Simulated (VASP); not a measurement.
# CoO in VASP: notebook

CoO is run at these levels: PBEsol+D3(BJ), PBEsol, BLYP+D3(BJ); tasks: single point, relaxation of cell and atoms.

All numbers are computed with VASP 6.6.1; they aren't measurements. Logs are shortened: lines on timing, memory, paths and dates and some standing lists are left out, and cuts for length are marked.

## (1) The cell of the first run

It takes space group P6_3mc (No. 186, hexagonal). The conventional cell has a = 3.009 Å, b = 3.009 Å, c = 5.278 Å, α = 90.00°, β = 90.00°, γ = 120.00°. Within 2.5 Å of Co (site symmetry 3m) lie 4 O at 1.85 to 1.91 Å. O (site symmetry 3m) has 4 Co at 1.85 to 1.91 Å within 2.5 Å.

## (2) Single point, PBEsol+D3(BJ), collinear spin, ferromagnetic start

INCAR

```
SYSTEM = CoO
PREC = Accurate
ENCUT = 600
EDIFF = 1E-6
ISMEAR = 1
SIGMA = 0.05
LREAL = .FALSE.
LASPH = .TRUE.
NELM = 200
ALGO = Normal
ISIF = 2
LWAVE = .FALSE.
LCHARG = .FALSE.
ISPIN = 2
MAGMOM = 2.5 2.5 0 0
LORBIT = 11
LMAXMIX = 4
GGA = PS
IVDW = 12
NBANDS = 27
GGA_COMPAT = .FALSE.
```

KPOINTS

```
Automatic mesh
0
G
  9 9 5
  0 0 0
```

POSCAR

```
CoO
1.0
    3.0089186264      0.0000000000      0.0000000000
   -1.5044593132      2.6057999684      0.0000000000
    0.0000000000      0.0000000000      5.2781534976
Co O
2 2
Direct
    0.0000000000      0.0000000000      0.0119098561
    0.3333333333      0.6666666667      0.5118919881
    0.0000000000      0.0000000000      0.3631031330
    0.3333333333      0.6666666667      0.8630960229
```

Potentials or basis: VASP PAW PBE potentials, release 64 (Co, O).

The run is started by

```bash
cat potpaw_PBE.64/Co/POTCAR potpaw_PBE.64/O/POTCAR > POTCAR
mpirun -np 1 vasp_std > vasp.out
```

OUTCAR:

```text
SYSTEM = CoO
   PREC = Accurate
   ENCUT = 600
   EDIFF = 1E-6
   ISMEAR = 1
   LREAL = .FALSE.
   LASPH = .TRUE.
   NELM = 200
   ISIF = 2
   ISPIN = 2
   LORBIT = 11
   GGA = PS
   IVDW = 12
 IVDW          = 12

 ion  position               nearest neighbor table
   1  0.000  0.000  0.012-   3 1.85   4 1.91   4 1.91   4 1.91
   2  0.333  0.667  0.512-   4 1.85   3 1.91   3 1.91   3 1.91
   3  0.000  0.000  0.363-   1 1.85   2 1.91   2 1.91   2 1.91
   4  0.333  0.667  0.863-   2 1.85   1 1.91   1 1.91   1 1.91

  LATTYP: Found a hexagonal cell.
 ALAT       =     3.0089186264
 C/A-ratio  =     1.7541695715

  Lattice vectors:

 A1 = (   3.0089186264,   0.0000000000,   0.0000000000)
 A2 = (  -1.5044593132,   2.6057999684,   0.0000000000)
 A3 = (   0.0000000000,   0.0000000000,   5.2781534976)

Analysis of symmetry for initial positions (statically):
=====================================================================
 Subroutine PRICEL returns:
 Original cell was already a primitive cell.

 Routine SETGRP: Setting up the symmetry group for a
 hexagonal supercell.

 Subroutine GETGRP returns: Found  6 space group operations
 (whereof  6 operations were pure point group operations)
 out of a pool of 24 trial point group operations.

The static configuration has the point symmetry C_3v.

Analysis of symmetry for dynamics (positions and initial velocities):
=====================================================================
 Subroutine PRICEL returns:
 Original cell was already a primitive cell.

 Routine SETGRP: Setting up the symmetry group for a
 hexagonal supercell.

 Subroutine GETGRP returns: Found  6 space group operations
 (whereof  6 operations were pure point group operations)
 out of a pool of 24 trial point group operations.

The dynamic configuration has the point symmetry C_3v.

Analysis of structural, dynamic, and magnetic symmetry:
=====================================================================
 Subroutine PRICEL returns:
 Original cell was already a primitive cell.

 Routine SETGRP: Setting up the symmetry group for a
 hexagonal supercell.

 Subroutine GETGRP returns: Found  6 space group operations
 (whereof  6 operations were pure point group operations)
 out of a pool of 24 trial point group operations.

The overall configuration has the point symmetry C_3v.

 Subroutine INISYM returns: Found  6 space group operations
 (whereof  6 operations are pure point group operations),
 and found     1 'primitive' translations

----------------------------------------------------------------------------------------

                                     Primitive cell

  volume of cell :      41.3841

  direct lattice vectors                    reciprocal lattice vectors
     3.008918626  0.000000000  0.000000000     0.332345312  0.191879655  0.000000000
    -1.504459313  2.605799968  0.000000000     0.000000000  0.383759311  0.000000000
     0.000000000  0.000000000  5.278153498     0.000000000  0.000000000  0.189460197

  length of vectors
     3.008918626  3.008918626  5.278153498     0.383759311  0.383759311  0.189460197

  position of ions in fractional coordinates (direct lattice)
     0.000000000  0.000000000  0.011909856
     0.333333333  0.666666667  0.511891988
     0.000000000  0.000000000  0.363103133
     0.333333333  0.666666667  0.863096023

  ion indices of the primitive-cell ions
   primitive index   ion index
                 1           1
                 2           2
                 3           3
                 4           4

----------------------------------------------------------------------------------------

 KPOINTS: Automatic mesh

Automatic generation of k-mesh.
 Grid dimensions read from file:
 generate k-points for:    9    9    5

 Generating k-lattice:

  Cartesian coordinates                     Fractional coordinates (reciprocal lattice)
     0.036927257  0.021319962  0.000000000     0.111111111  0.000000000  0.000000000
     0.000000000  0.042639923  0.000000000     0.000000000  0.111111111  0.000000000
     0.000000000  0.000000000  0.037892039     0.000000000  0.000000000  0.200000000

  Length of vectors
     0.042639923  0.042639923  0.037892039

  Shift w.r.t. Gamma in fractional coordinates (k-lattice)
     0.000000000  0.000000000  0.000000000

 Subroutine IBZKPT returns following result:
 ===========================================

 Found     50 irreducible k-points:

 Following reciprocal coordinates:
            Coordinates               Weight
  0.000000  0.000000  0.000000      1.000000
  0.111111  0.000000  0.000000      6.000000
  0.222222  0.000000  0.000000      6.000000
  0.333333  0.000000  0.000000      6.000000
  0.444444  0.000000  0.000000      6.000000
  0.111111  0.111111  0.000000      6.000000
[... 16 lines left out ...]
  0.222222  0.111111  0.200000     12.000000
 -0.111111  0.333333  0.200000     12.000000
 [... further k-points ...]
   k-points           NKPTS =     50   k-points in BZ     NKDIM =     50   number of bands    NBANDS=     27
   number of dos      NEDOS =    301   number of ions     NIONS =      4
   total plane-waves  NPLWV =  24192
   dimension x,y,z NGX =    24 NGY =   24 NGZ =   42
   dimension x,y,z NGXF=    48 NGYF=   48 NGZF=   84
   ions per type =               2   2
   NGX,Y,Z   is equivalent  to a cutoff of  13.26, 13.26, 13.23 a.u.
   NGXF,Y,Z  is equivalent  to a cutoff of  26.52, 26.52, 26.46 a.u.
 SYSTEM =  CoO
   PREC   = accura    normal or accurate (medium, high low for compatibility)
   ISTART =      0    job   : 0-new  1-cont  2-samecut
   ICHARG =      2    charge: 1-file 2-atom 10-const
   ISPIN  =      2    spin polarized calculation?
   LNONCOLLINEAR =      F non collinear calculations
   LSORBIT =      F    spin-orbit coupling
   LASPH  =      T    aspherical Exc in radial PAW
   ENCUT  =  600.0 eV  44.10 Ry    6.64 a.u.   6.01  6.01 10.54*2*pi/ulx,y,z
   NELM   =    200;   NELMIN=  2; NELMDL= -5     # of ELM steps
   EDIFF  = 0.1E-05   stopping-criterion for ELM
   LREAL  =      F    real-space projection
[... 7 lines left out ...]
   TEBEG  =    0.0;   TEEND  =   0.0 temperature during run
   PSTRESS=    0.0 pullay stress
   NELECT =      30.0000    total number of electrons
   NUPDOWN=      -1.0000    fix difference up-down
   EMIN   =  10.00;   EMAX   =-10.00  energy-range for DOS
   EFERMI =   0.00;   METHOD = LEGACY
   ISMEAR =     1;   SIGMA  =   0.05  broadening in eV -4-tet -1-fermi 0-gaus
   EFERMI_NEDOS =   21; number of points for ismear=-14 and -15
   IALGO  =     38    algorithm
   IMIX   =      4    mixing-type and parameters
     AMIX     =   0.40;   BMIX     =  1.00
     AMIX_MAG =   1.60;   BMIX_MAG =  1.00
  volume/ion in A,a.u.               =      10.35        69.82
  Fermi-wavevector in a.u.,A,eV,Ry     =   1.470632  2.779092 29.426124  2.162759
  Thomas-Fermi vector in A             =   2.585865
   LORBIT       =     11    0 simple, 1 ext, 2 COOP (PROOUT), +10 PAW based schemes
   GGA     = PS    functional components
   LHFCALC =     F    Hartree Fock is set to
   AEXX    =    0.0000 exact exchange contribution
   IVDW    =    12    specifies the selected vdW correction
   LEPSILON=     F    determine dielectric tensor
   LRPA    =     F    only Hartree local field effects (RPA)
 spin polarized calculation
 Methfessel and Paxton  Order N= 1 SIGMA  =   0.05
  energy-cutoff  :      600.00
  volume of cell :       41.38
 maximum number of plane-waves:      1404
   NGX = 13   NGY = 13   NGZ = 21

 number of electron      30.0000017 magnetization       4.0075976

 Free energy of the ion-electron system (eV)
  ---------------------------------------------------
  ext. energy  EPLUGINS =         0.00000000
  ---------------------------------------------------
  free energy    TOTEN  =       -28.38884376 eV

  energy without entropy =      -28.38964026  energy(sigma->0) =      -28.38910926

 E-fermi :   7.0437     XC(G=0): -12.0683

 val. band max:        7.0408038933   @ k =   0.3333   0.0000   0.0000
 cond. band min:       7.0495329458   @ k =   0.1111   0.0000   0.2000
 fundamental gap:      0.0087290526
 Fermi energy:         7.0437006941

 spin component 1

 k-point     1 :       0.0000    0.0000    0.0000
  band No.  band energies     occupation
      1     -13.7476      1.00000
      2     -13.0325      1.00000
      3      -0.9570      1.00000
      4      -0.0271      1.00000
      5       0.6731      1.00000
      6       0.6731      1.00000
[... 19 lines left out ...]
     26      23.5539      0.00000
     27      24.3596      0.00000
[... 661 lines left out ...]
 k-point    24 :      -0.1111    0.3333    0.2000
  band No.  band energies     occupation
      1     -13.2230      1.00000
      2     -12.8535      1.00000
      3      -0.4413      1.00000
      4      -0.3141      1.00000
      5       0.4194      1.00000
      6       0.5198      1.00000
[... 19 lines left out ...]
     26      22.8651      0.00000
     27      23.7437      0.00000

 [... further k-points ...]

 spin component 2

 k-point     1 :       0.0000    0.0000    0.0000
  band No.  band energies     occupation
      1     -13.4006      1.00000
      2     -12.6625      1.00000
      3      -0.6021      1.00000
      4       0.8277      1.00000
      5       1.4823      1.00000
      6       1.4823      1.00000
[... 19 lines left out ...]
     26      23.8652      0.00000
     27      24.8323      0.00000
[... 661 lines left out ...]
 k-point    24 :      -0.1111    0.3333    0.2000
  band No.  band energies     occupation
      1     -12.8595      1.00000
      2     -12.4765      1.00000
      3       0.0415      1.00000
      4       0.1819      1.00000
      5       1.0215      1.00000
      6       1.1762      1.00000
[... 19 lines left out ...]
     26      23.2401      0.00000
     27      24.1752      0.00000

 [... further k-points ...]

------------------------ aborting loop because EDIFF is reached ----------------------------------------

 Edisp (eV)   -0.80878

 E8    (eV) :    -0.4947

  FORCE on cell =-STRESS in cart. coord.  units (eV):
  Direction    XX          YY          ZZ          XY          YZ          ZX
  --------------------------------------------------------------------------------------
  -------------------------------------------------------------------------------------
  Total      -1.62107    -1.62107     0.30304     0.00000     0.00000     0.00000
  in kB     -62.75943   -62.75943    11.73212     0.00000     0.00000     0.00000
  external pressure =      -37.93 kB  Pullay stress =        0.00 kB

 VOLUME and BASIS-vectors are now :
 -----------------------------------------------------------------------------
  energy-cutoff  :      600.00
  volume of cell :       41.38
      direct lattice vectors                 reciprocal lattice vectors
     3.008918626  0.000000000  0.000000000     0.332345312  0.191879655  0.000000000
    -1.504459313  2.605799968  0.000000000     0.000000000  0.383759311  0.000000000
     0.000000000  0.000000000  5.278153498     0.000000000  0.000000000  0.189460197

 POSITION                                       TOTAL-FORCE (eV/Angst)
 -----------------------------------------------------------------------------------
      0.00000      0.00000      0.06286         0.000000     -0.000000     -0.219508
     -0.00000      1.73720      2.70184         0.000000      0.000000     -0.219003
      0.00000      0.00000      1.91651        -0.000000     -0.000000      0.219333
     -0.00000      1.73720      4.55555        -0.000000     -0.000000      0.219178
 -----------------------------------------------------------------------------------
    total drift:                                0.000000      0.000000     -0.000009

  FREE ENERGIE OF THE ION-ELECTRON SYSTEM (eV)
  ---------------------------------------------------
  free  energy   TOTEN  =       -29.1976281507 eV

  energy  without entropy=      -29.1984246447  energy(sigma->0) =      -29.19789365

 total charge

# of ion       s       p       d       tot
------------------------------------------
    1        0.380   0.529   7.311   8.221
    2        0.380   0.529   7.311   8.221
    3        1.548   3.436   0.000   4.984
    4        1.548   3.436   0.000   4.984
--------------------------------------------------
tot          3.857   7.931  14.622  26.411

 magnetization (x)

# of ion       s       p       d       tot
------------------------------------------
    1        0.011   0.043   1.712   1.766
    2        0.011   0.043   1.711   1.765
    3        0.017   0.170   0.000   0.188
    4        0.017   0.170   0.000   0.188
--------------------------------------------------
tot          0.057   0.427   3.423   3.907
```

Run time: 1.7 min. Hardware: 1 thread of Oxide Virtual Turin-like, shared host; peak memory 0.22 GiB.

Results:

| Quantity | Value |
| --- | --- |
| Free energy | -29.1976 eV |
| Pressure | -3.8 GPa |
| Largest force | 0.220 eV/Å |
| Band gap on the k mesh | zero (filled and empty bands overlap) |
| Net moment | 4.01 μB per cell |
| Site moments | Co +1.77, +1.76; O +0.19 μB |
| Valence electrons inside the program's atomic spheres | Co 8.22; O 4.98 |
| Dispersion energy per atom | -0.202 eV |

Forces in eV/Å, atoms in the order of the input:
```
Co   0.000  0.000 -0.220
Co   0.000  0.000 -0.219
O    0.000  0.000  0.219
O    0.000  0.000  0.219
```

Stress tensor (GPa, compression positive):
```
-6.28  0.00  0.00
 0.00 -6.28  0.00
 0.00  0.00  1.17
```

Caveat: the stress differs along the axes, from -6 to 1 GPa; the PAW data sets were made with another functional, which shifts forces and pressure a little; semilocal functionals often make such compounds metallic where correlation or magnetic order opens a gap, which also shifts bond lengths. With open d or f shells a metallic result of PBEsol can be an artefact of self-interaction; +U or a hybrid may open a gap.

[end of part 1 of 2]

The gap in the log of VASP goes by the Fermi energy; the results here count the filled bands.